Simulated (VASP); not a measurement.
# HfN (Fm-3m) in VASP: single point with PBE

Aim: the single point of HfN with PBE.

Program: VASP 6.6.1. These are calculated values, not measurements. Logs are shortened: lines on timing, memory, paths and dates and some standing lists are left out, and cuts for length are marked.

### Step 1. The cell of the first run

Symmetry: Fm-3m, No. 225, cubic system. The conventional cell has a = 4.550 Å, b = 4.550 Å, c = 4.550 Å, α = 90.00°, β = 90.00°, γ = 90.00°. Within 3.0 Å of Hf (site symmetry m-3m) lie 6 N at 2.27 Å. Within 3.0 Å of N (site symmetry m-3m) lie 6 Hf at 2.27 Å.

### Step 2. Single point, PBE

INCAR

```
SYSTEM = HfN
  PREC = Accurate
  ENCUT = 600
  EDIFF = 1E-6
  ISMEAR = 0
  SIGMA = 0.1
  LREAL = .FALSE.
  LASPH = .TRUE.
  NELM = 120
  ALGO = Normal
  ISIF = 2
  LWAVE = .FALSE.
  LCHARG = .FALSE.
  GGA = PE
  NBANDS = 14
  GGA_COMPAT = .FALSE.
```

KPOINTS

```
regular mesh
0
G
  8 8 8
  0 0 0
```

POSCAR

```
HfN
1.0
    0.0000000000      2.2749328109      2.2749328109
    2.2749328109      0.0000000000      2.2749328109
    2.2749328109      2.2749328109      0.0000000000
Hf N
1 1
Direct
    0.0000000000      0.0000000000      0.0000000000
    0.5000000000      0.5000000000      0.5000000000
```

Potentials or basis: VASP PAW PBE potentials, release 64 (Hf_pv, N).

On the command line:

```sh
$ cat potpaw_PBE.64/Hf_pv/POTCAR potpaw_PBE.64/N/POTCAR > POTCAR
$ mpirun -np 1 vasp_std > vasp.out
```

OUTCAR:

```text
SYSTEM = HfN
   PREC = Accurate
   ENCUT = 600
   EDIFF = 1E-6
   ISMEAR = 0
   LREAL = .FALSE.
   LASPH = .TRUE.
   NELM = 120
   ISIF = 2
   GGA = PE

 ion  position               nearest neighbor table
   1  0.000  0.000  0.000-   2 2.27   2 2.27   2 2.27   2 2.27   2 2.27   2 2.27
   2  0.500  0.500  0.500-   1 2.27   1 2.27   1 2.27   1 2.27   1 2.27   1 2.27

  LATTYP: Found a face centered cubic cell.
 ALAT       =     4.5498656218

  Lattice vectors:

 A1 = (   0.0000000000,   2.2749328109,   2.2749328109)
 A2 = (   2.2749328109,   0.0000000000,   2.2749328109)
 A3 = (   2.2749328109,   2.2749328109,   0.0000000000)

Analysis of symmetry for initial positions (statically):
=====================================================================
 Subroutine PRICEL returns:
 Original cell was already a primitive cell.

 Routine SETGRP: Setting up the symmetry group for a
 face centered cubic supercell.

 Subroutine GETGRP returns: Found 48 space group operations
 (whereof 48 operations were pure point group operations)
 out of a pool of 48 trial point group operations.

The static configuration has the point symmetry O_h .

Analysis of symmetry for dynamics (positions and initial velocities):
=====================================================================
 Subroutine PRICEL returns:
 Original cell was already a primitive cell.

 Routine SETGRP: Setting up the symmetry group for a
 face centered cubic supercell.

 Subroutine GETGRP returns: Found 48 space group operations
 (whereof 48 operations were pure point group operations)
 out of a pool of 48 trial point group operations.

The dynamic configuration has the point symmetry O_h .

 Subroutine INISYM returns: Found 48 space group operations
 (whereof 48 operations are pure point group operations),
 and found     1 'primitive' translations

----------------------------------------------------------------------------------------

                                     Primitive cell

  volume of cell :      23.5470

  direct lattice vectors                    reciprocal lattice vectors
     0.000000000  2.274932811  2.274932811    -0.219786711  0.219786711  0.219786711
     2.274932811  0.000000000  2.274932811     0.219786711 -0.219786711  0.219786711
     2.274932811  2.274932811  0.000000000     0.219786711  0.219786711 -0.219786711

  length of vectors
     3.217240835  3.217240835  3.217240835     0.380681750  0.380681750  0.380681750

  position of ions in fractional coordinates (direct lattice)
     0.000000000  0.000000000  0.000000000
     0.500000000  0.500000000  0.500000000

  ion indices of the primitive-cell ions
   primitive index   ion index
                 1           1
                 2           2

----------------------------------------------------------------------------------------

 KPOINTS: regular mesh

Automatic generation of k-mesh.
 Grid dimensions read from file:
 generate k-points for:    8    8    8

 Generating k-lattice:

  Cartesian coordinates                     Fractional coordinates (reciprocal lattice)
    -0.027473339  0.027473339  0.027473339     0.125000000  0.000000000  0.000000000
     0.027473339 -0.027473339  0.027473339     0.000000000  0.125000000  0.000000000
     0.027473339  0.027473339 -0.027473339     0.000000000  0.000000000  0.125000000

  Length of vectors
     0.047585219  0.047585219  0.047585219

  Shift w.r.t. Gamma in fractional coordinates (k-lattice)
     0.000000000  0.000000000  0.000000000

 Subroutine IBZKPT returns following result:
 ===========================================

 Found     29 irreducible k-points:

 Following reciprocal coordinates:
            Coordinates               Weight
  0.000000  0.000000  0.000000      1.000000
  0.125000  0.000000  0.000000      8.000000
  0.250000  0.000000  0.000000      8.000000
  0.375000  0.000000  0.000000      8.000000
  0.500000  0.000000  0.000000      4.000000
  0.125000  0.125000  0.000000      6.000000
[... 16 lines left out ...]
  0.500000  0.250000  0.125000     48.000000
 -0.375000  0.250000  0.125000     24.000000
 [... further k-points ...]
   k-points           NKPTS =     29   k-points in BZ     NKDIM =     29   number of bands    NBANDS=     14
   number of dos      NEDOS =    301   number of ions     NIONS =      2
   total plane-waves  NPLWV =  21952
   dimension x,y,z NGX =    28 NGY =   28 NGZ =   28
   dimension x,y,z NGXF=    56 NGYF=   56 NGZF=   56
   ions per type =               1   1
   NGX,Y,Z   is equivalent  to a cutoff of  14.47, 14.47, 14.47 a.u.
   NGXF,Y,Z  is equivalent  to a cutoff of  28.94, 28.94, 28.94 a.u.
 SYSTEM =  HfN
   PREC   = accura    normal or accurate (medium, high low for compatibility)
   ISTART =      0    job   : 0-new  1-cont  2-samecut
   ICHARG =      2    charge: 1-file 2-atom 10-const
   ISPIN  =      1    spin polarized calculation?
   LNONCOLLINEAR =      F non collinear calculations
   LSORBIT =      F    spin-orbit coupling
   LASPH  =      T    aspherical Exc in radial PAW
   ENCUT  =  600.0 eV  44.10 Ry    6.64 a.u.   6.43  6.43  6.43*2*pi/ulx,y,z
   NELM   =    120;   NELMIN=  2; NELMDL= -5     # of ELM steps
   EDIFF  = 0.1E-05   stopping-criterion for ELM
   LREAL  =      F    real-space projection
   EDIFFG = 0.1E-04   stopping-criterion for IOM
   NSW    =      0    number of steps for IOM
   IBRION =     -1    ionic relax: 0-MD 1-quasi-New 2-CG
   NFREE  =      0    steps in history (QN), initial steepest desc. (CG)
   ISIF   =      2    stress and relaxation
   ISYM   =      2    0-nonsym 1-usesym 2-fastsym
   POTIM  = 0.5000    time-step for ionic-motion
   TEBEG  =    0.0;   TEEND  =   0.0 temperature during run
   PSTRESS=    0.0 pullay stress
   NELECT =      15.0000    total number of electrons
   NUPDOWN=      -1.0000    fix difference up-down
   EMIN   =  10.00;   EMAX   =-10.00  energy-range for DOS
   EFERMI =   0.00;   METHOD = LEGACY
   ISMEAR =     0;   SIGMA  =   0.10  broadening in eV -4-tet -1-fermi 0-gaus
   EFERMI_NEDOS =   21; number of points for ismear=-14 and -15
   IALGO  =     38    algorithm
   IMIX   =      4    mixing-type and parameters
     AMIX     =   0.40;   BMIX     =  1.00
     AMIX_MAG =   1.60;   BMIX_MAG =  1.00
  volume/ion in A,a.u.               =      11.77        79.45
  Fermi-wavevector in a.u.,A,eV,Ry     =   1.408618  2.661903 26.996757  1.984206
  Thomas-Fermi vector in A             =   2.530758
   LORBIT       =      0    0 simple, 1 ext, 2 COOP (PROOUT), +10 PAW based schemes
   GGA     = PE    functional components
   LHFCALC =     F    Hartree Fock is set to
   AEXX    =    0.0000 exact exchange contribution
   IVDW    =     0    specifies the selected vdW correction
   LEPSILON=     F    determine dielectric tensor
   LRPA    =     F    only Hartree local field effects (RPA)
 non-spin polarized calculation
 Gauss-broadening in eV      SIGMA  =   0.10
  energy-cutoff  :      600.00
  volume of cell :       23.55
 maximum number of plane-waves:       817
 NGX is ok and might be reduce to    28

 number of electron      15.0000000 magnetization

 Free energy of the ion-electron system (eV)
  ---------------------------------------------------
  ext. energy  EPLUGINS =         0.00000000
  ---------------------------------------------------
  free energy    TOTEN  =       -21.74476890 eV

  energy without entropy =      -21.74076442  energy(sigma->0) =      -21.74276666

 E-fermi :   8.1889     XC(G=0): -12.6226

 val. band max:        8.1485045623   @ k =   0.1250   0.0000   0.0000
 cond. band min:       8.1996035378   @ k =   0.3750   0.1250   0.0000
 fundamental gap:      0.0510989755
 Fermi energy:         8.1889096294

 k-point     1 :       0.0000    0.0000    0.0000
  band No.  band energies     occupation
      1     -23.0483      2.00000
      2     -23.0483      2.00000
      3     -23.0483      2.00000
      4      -9.1800      2.00000
      5       5.2055      2.00000
      6       5.2055      2.00000
      7       5.2055      2.00000
      8       7.8589      2.00000
      9       7.8589      2.00000
     10       7.8589      2.00000
     11       9.7983      0.00000
     12      10.1106      0.00000
     13      10.1106      0.00000
     14      17.7075      0.00000

 k-point     2 :       0.1250    0.0000    0.0000
  band No.  band energies     occupation
      1     -23.1885      2.00000
      2     -23.0603      2.00000
      3     -23.0603      2.00000
      4      -8.8457      2.00000
      5       3.8982      2.00000
      6       4.4460      2.00000
      7       4.4460      2.00000
      8       8.1485      1.43228
      9       8.3362      0.03725
     10       8.3362      0.03725
     11      10.8441      0.00000
     12      11.1778      0.00000
     13      11.1778      0.00000
     14      18.8384      0.00000

 k-point     3 :       0.2500    0.0000    0.0000
  band No.  band energies     occupation
      1     -23.5101      2.00000
      2     -23.0891      2.00000
      3     -23.0891      2.00000
      4      -7.9980      2.00000
      5       1.8212      2.00000
      6       3.2568      2.00000
      7       3.2568      2.00000
      8       8.7369      0.00000
      9       9.5000      0.00000
     10       9.5000      0.00000
     11      12.6609      0.00000
     12      13.3739      0.00000
     13      13.3739      0.00000
     14      20.2973      0.00000
[... 324 lines left out ...]
 k-point    23 :       0.5000    0.2500    0.1250
  band No.  band energies     occupation
      1     -23.7234      2.00000
      2     -23.3280      2.00000
      3     -23.1782      2.00000
      4      -7.2561      2.00000
      5       0.7510      2.00000
      6       2.5497      2.00000
      7       2.9581      2.00000
      8       8.4375      0.00044
      9      11.5921      0.00000
     10      11.8490      0.00000
     11      13.0044      0.00000
     12      15.2205      0.00000
     13      17.0908      0.00000
     14      19.1277      0.00000

 k-point    24 :      -0.3750    0.2500    0.1250
  band No.  band energies     occupation
      1     -23.7898      2.00000
      2     -23.3495      2.00000
      3     -23.2042      2.00000
      4      -7.0673      2.00000
      5       0.5630      2.00000
      6       2.5010      2.00000
      7       2.5881      2.00000
      8       9.7935      0.00000
      9      10.2063      0.00000
     10      12.4322      0.00000
     11      14.3351      0.00000
     12      15.7404      0.00000
     13      17.3595      0.00000
     14      18.5999      0.00000

 [... further k-points ...]

------------------------ aborting loop because EDIFF is reached ----------------------------------------

  FORCE on cell =-STRESS in cart. coord.  units (eV):
  Direction    XX          YY          ZZ          XY          YZ          ZX
  --------------------------------------------------------------------------------------
  -------------------------------------------------------------------------------------
  Total       -0.3792905     -0.3792905     -0.3792905      0.0000000     -0.0000000      0.0000000
  in kB      -25.8075529    -25.8075529    -25.8075529      0.0000000     -0.0000000      0.0000000
  external PRESSURE =     -25.8075529 kB  Pullay stress =       0.0000000 kB

 VOLUME and BASIS-vectors are now :
 -----------------------------------------------------------------------------
  energy-cutoff  :      600.00
  volume of cell :       23.55
      direct lattice vectors                 reciprocal lattice vectors
     0.000000000  2.274932811  2.274932811    -0.219786711  0.219786711  0.219786711
     2.274932811  0.000000000  2.274932811     0.219786711 -0.219786711  0.219786711
     2.274932811  2.274932811  0.000000000     0.219786711  0.219786711 -0.219786711

 POSITION                                       TOTAL-FORCE (eV/Angst)
 -----------------------------------------------------------------------------------
      0.00000      0.00000      0.00000         0.000000     -0.000000      0.000000
      2.27493      2.27493      2.27493         0.000000      0.000000     -0.000000
 -----------------------------------------------------------------------------------
    total drift:                                0.000000      0.000000      0.000000

  FREE ENERGIE OF THE ION-ELECTRON SYSTEM (eV)
  ---------------------------------------------------
  free  energy   TOTEN  =       -21.7447688951 eV

  energy  without entropy=      -21.7407644165  energy(sigma->0) =      -21.74276666
```

It took 12 s on 1 thread of Intel Xeon 8481C, shared host; peak memory 0.17 GiB.

Results:

| Item | Value |
| --- | --- |
| Free energy | -21.7448 eV |
| Pressure | -2.6 GPa |
| Band gap on the k mesh | zero (an odd number of electrons rules out a gap without spin polarisation) |

Levels at points of the mesh, in eV from the Fermi level:
| k point | band 4 | band 5 | band 6 | band 7 | band 8 | band 9 | band 10 | band 11 | band 12 | band 13 |
| --- | --- | --- | --- | --- | --- | --- | --- | --- | --- | --- |
| (0.00, 0.00, 0.00) | -17.37 | -2.98 | -2.98 | -2.98 | -0.33 | -0.33 | -0.33 | 1.61 | 1.92 | 1.92 |
| (0.50, 0.00, 0.00) | -14.76 | -8.75 | -6.06 | -6.06 | 3.19 | 3.60 | 3.60 | 4.32 | 8.59 | 8.59 |
| (0.50, 0.50, 0.00) | -16.28 | -5.40 | -3.71 | -3.66 | -3.66 | 3.99 | 5.35 | 5.36 | 5.36 | 7.74 |

Caveat: spin-orbit coupling is left out, which moves the levels of the heavy elements; an odd number of electrons without spin polarisation forces a metal; a magnetic or distorted state may lie lower.

The gap in the log of VASP goes by the Fermi energy; the results here count the filled bands.